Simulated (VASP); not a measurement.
A run of VASP 6.6.1 is set up as follows.

Contents of INCAR:

```
SYSTEM = Mg
  PREC = Accurate
  ENCUT = 520
  EDIFF = 1E-6
  ISMEAR = -1
  SIGMA = 0.1
  LREAL = .False.
  LASPH = .True.
  NELM = 80
  ALGO = Normal
  ISIF = 2
  LWAVE = .False.
  LCHARG = .False.
  GGA = CA
  NBANDS = 12
```

File KPOINTS:

```
Automatic mesh
0
Gamma
  11 11 3
  0 0 0
```

File POSCAR:

```
Mg
1.0
    3.1337373776      0.0000000000      0.0000000000
   -1.5668686888      2.7138961778      0.0000000000
    0.0000000000      0.0000000000     10.1916561752
Mg
4
Direct
    0.0000000000      1.0000000000      0.0000000000
    1.0000000000      1.0000000000      0.5000000000
    0.3333333333      0.6666666667      0.2500000000
    0.6666666667      0.3333333333      0.7500000000
```

Potentials or basis: VASP PAW LDA potentials, release 64 (Mg).

Launch:

```bash
$ cat potpaw_LDA.64/Mg/POTCAR > POTCAR
$ mpirun -np 1 vasp_std > vasp.out
```

**Question.** What does it give for the band gap on the k mesh?

**Answer.** Zero (bands 4 and 5 overlap by 2.23 eV).

**Question.** What does it give for the pressure?

**Answer.** -0.3 GPa.

Run time: the LDA single point behind this (4 atoms in its input) needed 17 s (wall time) on one MPI rank of Intel Xeon 8481C. The host was shared with other jobs.
